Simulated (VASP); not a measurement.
# Fe3Ge: single point with PBEsol

Fe3Ge:

```
Ge Fe
1.0
     0.00000    2.87559    2.87559
     2.87559    0.00000    2.87559
     2.87559    2.87559    0.00000
Ge Fe
1 3
Direct
  0.00082 0.00886 0.00187
  0.75286 0.75301 0.74503
  0.24436 0.25874 0.25132
  0.49938 0.50946 0.49405
```

This cell differs from its parent crystal: atoms moved at random.

```
Program                : VASP 6.6.1
Task                   : single point
Functional             : PBEsol
Potentials or basis    : VASP PAW PBE potentials, release 64 (Ge_d, Fe)
Cutoff                 : 520 eV
k mesh                 : 8 × 8 × 8
Occupations            : fermi-dirac, width 0.05 eV
Spin                   : collinear spin, ferromagnetic start
Starting moments       : [0.0, 3.0, 3.0, 3.0] μB
Dipole correction      : no
Further INCAR settings : ALGO = Fast; EDIFF = 1e-06; NBANDS = 31
```

The pressure is -10.6 GPa and the largest force is 0.252 eV/Å. The net moment is 5.68 μB per cell, the site moments are Ge -0.07; Fe +1.60, +2.54 (each value once) μB and the valence electrons inside the program's atomic spheres are Ge 12.48; Fe 7.34, 7.20 (each value once).

Forces in eV/Å, atoms in the order of the input:
```
Ge  -0.171 -0.150 -0.109
Fe   0.218  0.006  0.045
Fe  -0.078  0.070  0.125
Fe   0.030  0.075 -0.061
```

Stress tensor (GPa, compression positive):
```
-10.58   0.02   0.01
  0.02 -10.57   0.06
  0.01   0.06 -10.59
```

Levels at points of the mesh, in eV from the Fermi level:
Spin up:
```
           k point  band 18  band 19  band 20  band 21  band 22  band 23  band 24  band 25  band 26  band 27
(0.00, 0.00, 0.00)    -0.81    -0.80    -0.56    -0.56     2.08     3.81     3.82     3.83     5.61     5.63
(0.50, 0.00, 0.00)    -1.41    -1.41    -0.92    -0.87    -0.56     3.09     3.21     3.28     4.51     4.59
(0.00, 0.50, 0.00)    -1.41    -1.40    -0.98    -0.90    -0.63     3.10     3.19     3.24     4.54     4.65
(0.00, 0.00, 0.50)    -1.40    -1.40    -0.98    -0.90    -0.63     3.12     3.18     3.24     4.54     4.65
(0.50, 0.50, 0.50)    -1.41    -1.41    -0.95    -0.87    -0.59     3.11     3.19     3.26     4.51     4.62
(0.50, 0.50, 0.00)    -1.51    -1.16    -0.97    -0.62    -0.57    -0.54    -0.12     3.19     4.68    11.53
(0.00, 0.50, 0.50)    -1.49    -1.16    -0.97    -0.60    -0.57    -0.57    -0.12     3.19     4.68    11.51
(0.50, 0.00, 0.50)    -1.51    -1.16    -0.97    -0.62    -0.57    -0.54    -0.12     3.19     4.68    11.53
```
Spin down:
```
           k point  band 13  band 14  band 15  band 16  band 17  band 18  band 19  band 20
(0.00, 0.00, 0.00)    -1.47    -1.46     0.64     0.67     0.71     1.34     1.34     1.36
(0.50, 0.00, 0.00)    -1.33    -1.31    -0.52    -0.35    -0.30     1.00     1.04     1.22
(0.00, 0.50, 0.00)    -1.33    -1.29    -0.58    -0.39    -0.32     0.92     0.99     1.19
(0.00, 0.00, 0.50)    -1.33    -1.29    -0.58    -0.39    -0.32     0.92     0.99     1.18
(0.50, 0.50, 0.50)    -1.33    -1.30    -0.54    -0.38    -0.29     0.96     1.03     1.22
(0.50, 0.50, 0.00)    -1.53    -1.30    -0.37    -0.37     0.07     0.52     0.88     1.01
(0.00, 0.50, 0.50)    -1.53    -1.30    -0.38    -0.36     0.07     0.52     0.87     1.02
(0.50, 0.00, 0.50)    -1.53    -1.30    -0.38    -0.37     0.07     0.52     0.88     1.01
```

It took 7.2 min on 2 MPI ranks on Intel(R) Xeon(R) Platinum 8488C (Sapphire Rapids), on a shared host, peak memory 0.6 GiB a rank.

Caveat: the cell differs from its parent crystal (atoms moved at random); the cell stands under tension; the PAW data sets were made with another functional, which shifts forces and pressure a little.
